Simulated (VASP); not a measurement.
# Ca2NbGa2SnH2 (P1) in VASP: single point with PBE

Aim: the single point of Ca2NbGa2SnH2 with PBE.

All numbers are computed with VASP 6.6.1; they aren't measurements. Logs are shortened: lines on timing, memory, paths and dates and some standing lists are left out, and cuts for length are marked.

### 1 The cell of the first run

The typed cell holds 8 atoms: a = 7.734 Å, b = 4.227 Å, c = 4.812 Å, α = 90.40°, β = 89.80°, γ = 85.44°.

### 2 Single point, PBE

INCAR

```
  PREC = Accurate
  ENCUT = 400
  EDIFF = 1E-6
  ISMEAR = -1
  SIGMA = 0.1
  LREAL = F
  LASPH = T
  NELM = 120
  ALGO = Normal
  ISIF = 2
  LWAVE = F
  LCHARG = T
  GGA = PE
  LELF = T
  LVHAR = T
  NELECT = 73.0
  NBANDS = 48
  GGA_COMPAT = F
```

KPOINTS

```
Automatic mesh
0
Gamma
  3 4 4
  0.5 0 0.5
```

POSCAR

```
Ca2NbGa2SnH2
1.0
    6.5428600000      4.1234680000      0.0138600000
   -1.9621510000      3.7444910000     -0.0149650000
    0.0163280000     -0.0101500000      4.8119070000
H Sn Nb Ga Ca
2 1 1 2 2
Direct
    0.3258990000      0.0234840000      0.9615110000
    0.8471570000      0.4859080000      0.9676580000
    0.1671980000      0.5654460000      0.4602280000
    0.6648050000      0.0148550000      0.4574990000
    0.3301320000      0.0020130000      0.6059680000
    0.8248980000      0.4914700000      0.5856370000
    0.0182740000      0.0047800000      0.0092400000
    0.4953630000      0.4855970000      0.9784780000
```

Potentials or basis: VASP PAW PBE potentials, release 64 (H, Sn_d, Nb_sv, Ga_d, Ca_sv).

Launch:

```
$ cat potpaw_PBE.64/H/POTCAR potpaw_PBE.64/Sn_d/POTCAR potpaw_PBE.64/Nb_sv/POTCAR potpaw_PBE.64/Ga_d/POTCAR potpaw_PBE.64/Ca_sv/POTCAR > POTCAR
$ mpirun -np 1 vasp_std > vasp.out
```

OUTCAR:

```text
PREC = Accurate
   ENCUT = 400
   EDIFF = 1E-6
   ISMEAR = -1
   LREAL = F
   LASPH = T
   NELM = 120
   ISIF = 2
   GGA = PE
   NELECT = 73.0

 ion  position               nearest neighbor table
   1  0.326  0.023  0.962-   5 1.71
   2  0.847  0.486  0.968-   6 1.85
   3  0.167  0.565  0.460-   5 2.42   5 2.70   6 2.76   7 3.04   7 3.37   8 3.43
   4  0.665  0.015  0.457-   6 2.52   6 2.53   5 2.69
   5  0.330  0.002  0.606-   1 1.71   3 2.42   4 2.69   3 2.70   8 3.04
   6  0.825  0.491  0.586-   2 1.85   4 2.52   4 2.53   3 2.76
   7  0.018  0.005  0.009-   3 3.04   3 3.37
   8  0.495  0.486  0.978-   5 3.04   3 3.43

  LATTYP: Found a triclinic cell.
 ALAT       =     4.2274665400
 B/A-ratio  =     2.1535987973
 C/A-ratio  =     1.1382574792
 COS(alpha) =     0.0002370077
 COS(beta)  =     0.0069832077
 COS(gamma) =     0.5319446121

  Lattice vectors:

 A1 = (  -1.9621510000,   3.7444910000,  -0.0149650000)
 A2 = (   4.5807090000,   7.8679590000,  -0.0011050000)
 A3 = (  -0.0163280000,   0.0101500000,  -4.8119070000)

Analysis of symmetry for initial positions (statically):
=====================================================================
 Subroutine PRICEL returns:
 Original cell was already a primitive cell.

 Routine SETGRP: Setting up the symmetry group for a
 triclinic supercell.

 Subroutine GETGRP returns: Found  1 space group operations
 (whereof  1 operations were pure point group operations)
 out of a pool of  2 trial point group operations.

The static configuration has the point symmetry C_1 .

Analysis of symmetry for dynamics (positions and initial velocities):
=====================================================================
 Subroutine PRICEL returns:
 Original cell was already a primitive cell.

 Routine SETGRP: Setting up the symmetry group for a
 triclinic supercell.

 Subroutine GETGRP returns: Found  1 space group operations
 (whereof  1 operations were pure point group operations)
 out of a pool of  2 trial point group operations.

The dynamic configuration has the point symmetry C_1 .

 Subroutine INISYM returns: Found  1 space group operations
 (whereof  1 operations are pure point group operations),
 and found     1 'primitive' translations

----------------------------------------------------------------------------------------

                                     Primitive cell

  volume of cell :     156.8201

  direct lattice vectors                    reciprocal lattice vectors
     6.542860000  4.123468000  0.013860000     0.114895919  0.060205568 -0.000262876
    -1.962151000  3.744491000 -0.014965000    -0.126526408  0.200761290  0.000852812
     0.016328000 -0.010150000  4.811907000    -0.000724437  0.000450953  0.207821225

  length of vectors
     7.733834587  4.227466540  4.811945407     0.129714501  0.237307300  0.207822977

  position of ions in fractional coordinates (direct lattice)
     0.325899000  0.023484000  0.961511000
     0.847157000  0.485908000  0.967658000
     0.167198000  0.565446000  0.460228000
     0.664805000  0.014855000  0.457499000
     0.330132000  0.002013000  0.605968000
     0.824898000  0.491470000  0.585637000
     0.018274000  0.004780000  0.009240000
     0.495363000  0.485597000  0.978478000

  ion indices of the primitive-cell ions
   primitive index   ion index
                 1           1
                 2           2
                 3           3
                 4           4
                 5           5
                 6           6
                 7           7
                 8           8

----------------------------------------------------------------------------------------

 KPOINTS: Automatic mesh

Automatic generation of k-mesh.
 Grid dimensions read from file:
 generate k-points for:    3    4    4

 Generating k-lattice:

  Cartesian coordinates                     Fractional coordinates (reciprocal lattice)
     0.038298640  0.020068523 -0.000087625     0.333333333 -0.000000000  0.000000000
    -0.031631602  0.050190323  0.000213203     0.000000000  0.250000000 -0.000000000
    -0.000181109  0.000112738  0.051955306     0.000000000 -0.000000000  0.250000000

  Length of vectors
     0.043238167  0.059326825  0.051955744

  Shift w.r.t. Gamma in fractional coordinates (k-lattice)
     0.500000000  0.000000000  0.500000000

 Subroutine IBZKPT returns following result:
 ===========================================

 Found     24 irreducible k-points:

 Following reciprocal coordinates:
            Coordinates               Weight
  0.166667  0.000000  0.125000      2.000000
  0.500000  0.000000  0.125000      2.000000
 -0.166667  0.000000  0.125000      2.000000
  0.166667  0.250000  0.125000      2.000000
  0.500000  0.250000  0.125000      2.000000
 -0.166667  0.250000  0.125000      2.000000
[... 16 lines left out ...]
  0.500000 -0.250000  0.375000      2.000000
 -0.166667 -0.250000  0.375000      2.000000
   k-points           NKPTS =     24   k-points in BZ     NKDIM =     24   number of bands    NBANDS=     48
   number of dos      NEDOS =    301   number of ions     NIONS =      8
   total plane-waves  NPLWV =  44800
   dimension x,y,z NGX =    50 NGY =   28 NGZ =   32
   dimension x,y,z NGXF=   100 NGYF=   56 NGZF=   64
   ions per type =               2   1   1   2   2
   NGX,Y,Z   is equivalent  to a cutoff of  10.75, 11.01, 11.06 a.u.
   NGXF,Y,Z  is equivalent  to a cutoff of  21.50, 22.02, 22.11 a.u.
 SYSTEM =  unknown system
   PREC   = accura    normal or accurate (medium, high low for compatibility)
   ISTART =      0    job   : 0-new  1-cont  2-samecut
   ICHARG =      2    charge: 1-file 2-atom 10-const
   ISPIN  =      1    spin polarized calculation?
   LNONCOLLINEAR =      F non collinear calculations
   LSORBIT =      F    spin-orbit coupling
   LASPH  =      T    aspherical Exc in radial PAW
   ENCUT  =  400.0 eV  29.40 Ry    5.42 a.u.  12.61  6.89  7.85*2*pi/ulx,y,z
   NELM   =    120;   NELMIN=  2; NELMDL= -5     # of ELM steps
   EDIFF  = 0.1E-05   stopping-criterion for ELM
   LREAL  =      F    real-space projection
   EDIFFG = 0.1E-04   stopping-criterion for IOM
   NSW    =      0    number of steps for IOM
   IBRION =     -1    ionic relax: 0-MD 1-quasi-New 2-CG
   NFREE  =      0    steps in history (QN), initial steepest desc. (CG)
   ISIF   =      2    stress and relaxation
   ISYM   =      2    0-nonsym 1-usesym 2-fastsym
   POTIM  = 0.5000    time-step for ionic-motion
   TEBEG  =    0.0;   TEEND  =   0.0 temperature during run
   PSTRESS=    0.0 pullay stress
   NELECT =      73.0000    total number of electrons
   NUPDOWN=      -1.0000    fix difference up-down
   EMIN   =  10.00;   EMAX   =-10.00  energy-range for DOS
   EFERMI =   0.00;   METHOD = LEGACY
   ISMEAR =    -1;   SIGMA  =   0.10  broadening in eV -4-tet -1-fermi 0-gaus
   EFERMI_NEDOS =   21; number of points for ismear=-14 and -15
   IALGO  =     38    algorithm
   IMIX   =      4    mixing-type and parameters
     AMIX     =   0.40;   BMIX     =  1.00
     AMIX_MAG =   1.60;   BMIX_MAG =  1.00
  volume/ion in A,a.u.               =      19.60       132.28
  Fermi-wavevector in a.u.,A,eV,Ry     =   1.268767  2.397622 21.902246  1.609770
  Thomas-Fermi vector in A             =   2.401844
   LORBIT       =      0    0 simple, 1 ext, 2 COOP (PROOUT), +10 PAW based schemes
   GGA     = PE    functional components
   LHFCALC =     F    Hartree Fock is set to
   AEXX    =    0.0000 exact exchange contribution
   IVDW    =     0    specifies the selected vdW correction
   LEPSILON=     F    determine dielectric tensor
   LRPA    =     F    only Hartree local field effects (RPA)
 non-spin polarized calculation
  energy-cutoff  :      400.00
  volume of cell :      156.82
 maximum number of plane-waves:      2867
   NGX = 25   NGY = 13   NGZ = 15

 number of electron      73.0000027 magnetization

 Free energy of the ion-electron system (eV)
  ---------------------------------------------------
  ext. energy  EPLUGINS =         0.00000000
  ---------------------------------------------------
  free energy    TOTEN  =       -38.59213386 eV

  energy without entropy =      -38.38665487  energy(sigma->0) =      -38.48939437

 E-fermi :   4.5629     XC(G=0):  -9.5938

 val. band max:        4.5394035797   @ k =  -0.1667   0.0000   0.1250
 cond. band min:       4.5759908462   @ k =   0.5000   0.5000   0.3750
 fundamental gap:      0.0365872664
 Fermi energy:         4.5629263566

 k-point     1 :       0.1667    0.0000    0.1250
  band No.  band energies     occupation
      1     -50.4771      2.00000
      2     -35.9583      2.00000
      3     -35.8099      2.00000
      4     -26.6580      2.00000
      5     -26.5089      2.00000
      6     -26.4836      2.00000
[... 40 lines left out ...]
     47       8.9723      0.00000
     48       9.1775      0.00000

 k-point     2 :       0.5000    0.0000    0.1250
  band No.  band energies     occupation
      1     -50.4771      2.00000
      2     -35.9583      2.00000
      3     -35.8099      2.00000
      4     -26.6580      2.00000
      5     -26.5089      2.00000
      6     -26.4837      2.00000
[... 40 lines left out ...]
     47       9.0166      0.00000
     48       9.2312      0.00000

 k-point     3 :      -0.1667    0.0000    0.1250
  band No.  band energies     occupation
      1     -50.4771      2.00000
      2     -35.9583      2.00000
      3     -35.8099      2.00000
      4     -26.6580      2.00000
      5     -26.5089      2.00000
      6     -26.4836      2.00000
[... 40 lines left out ...]
     47       8.8518      0.00000
     48       9.0273      0.00000

 k-point     4 :       0.1667    0.2500    0.1250
  band No.  band energies     occupation
      1     -50.4767      2.00000
      2     -35.9574      2.00000
      3     -35.8090      2.00000
      4     -26.6573      2.00000
      5     -26.5130      2.00000
      6     -26.4874      2.00000
[... 958 lines left out ...]
     47       9.2698      0.00000
     48       9.3982      0.00000

 k-point    23 :       0.5000   -0.2500    0.3750
  band No.  band energies     occupation
      1     -50.4767      2.00000
      2     -35.9573      2.00000
      3     -35.8088      2.00000
      4     -26.6589      2.00000
      5     -26.5131      2.00000
      6     -26.4873      2.00000
[... 40 lines left out ...]
     47       9.1354      0.00000
     48       9.3530      0.00000

 k-point    24 :      -0.1667   -0.2500    0.3750
  band No.  band energies     occupation
      1     -50.4767      2.00000
      2     -35.9573      2.00000
      3     -35.8088      2.00000
      4     -26.6589      2.00000
      5     -26.5131      2.00000
      6     -26.4873      2.00000
[... 40 lines left out ...]
     47       9.2255      0.00000
     48       9.3299      0.00000

------------------------ aborting loop because EDIFF is reached ----------------------------------------

  FORCE on cell =-STRESS in cart. coord.  units (eV):
  Direction    XX          YY          ZZ          XY          YZ          ZX
  --------------------------------------------------------------------------------------
  -------------------------------------------------------------------------------------
  Total      -13.4732800     -9.2828600    -13.5963793     -1.3132593      0.5509514      1.3884051
  in kB     -137.6518851    -94.8397999   -138.9095491    -13.4171199      5.6288816     14.1848594
  external PRESSURE =    -123.8004114 kB  Pullay stress =       0.0000000 kB

 VOLUME and BASIS-vectors are now :
 -----------------------------------------------------------------------------
  energy-cutoff  :      400.00
  volume of cell :      156.82
      direct lattice vectors                 reciprocal lattice vectors
     6.542860000  4.123468000  0.013860000     0.114895919  0.060205568 -0.000262876
    -1.962151000  3.744491000 -0.014965000    -0.126526408  0.200761290  0.000852812
     0.016328000 -0.010150000  4.811907000    -0.000724437  0.000450953  0.207821225

 POSITION                                       TOTAL-FORCE (eV/Angst)
 -----------------------------------------------------------------------------------
      2.10193      1.42201      4.63087         0.091125     -0.009321      0.165731
      4.60520      5.30288      4.66075        -0.269960     -0.020380     -0.232124
     -0.00802      2.80207      2.20843         0.228567     -2.141428     -0.503352
      4.32805      2.79228      2.21043        -0.463202     -0.766855     -1.031653
      2.16595      1.36268      2.92041         0.556031      2.129220      0.395907
      4.44242      5.23580      2.82211         0.535998      0.424985      1.147767
      0.11034      0.09316      0.04464        -0.423234      0.181124     -0.116320
      2.30425      3.85100      4.70794        -0.255326      0.202655      0.174044
 -----------------------------------------------------------------------------------
    total drift:                               -0.000435      0.000815     -0.002265

  FREE ENERGIE OF THE ION-ELECTRON SYSTEM (eV)
  ---------------------------------------------------
  free  energy   TOTEN  =       -38.5921338592 eV

  energy  without entropy=      -38.3866548718  energy(sigma->0) =      -38.48939437
```

It took 2.3 min on 1 thread of Intel Xeon 8481C, shared host; peak memory 0.28 GiB.

What came out:

```yaml
Free_energy: -38.5921 eV
Largest_force: 2.236 eV/Å
```

Forces in eV/Å, atoms in the order of the input:
```
H    0.091 -0.009  0.166
H   -0.270 -0.020 -0.232
Sn   0.229 -2.141 -0.503
Nb  -0.463 -0.767 -1.032
Ga   0.556  2.129  0.396
Ga   0.536  0.425  1.148
Ca  -0.423  0.181 -0.116
Ca  -0.255  0.203  0.174
```

Levels at points of the mesh, in eV from the Fermi level:
| k point | band 34 | band 35 | band 36 | band 37 | band 38 | band 39 |
| --- | --- | --- | --- | --- | --- | --- |
| (0.17, 0.00, 0.12) | -0.74 | -0.65 | -0.26 | 0.04 | 0.33 | 0.61 |

Caveat: the k points lie up to 0.37 Å⁻¹ apart, too coarse for converged energies and pressures of a metal; the cell carries a net charge on a neutralising background, which shifts energy and pressure; the cell is charged against a uniform background, so pressure and absolute levels hang on convention; spin-orbit coupling is left out, which moves the levels of the heavy elements; forces of over 1 eV/Å act on the atoms, so gaps and moduli don't describe the material at rest.
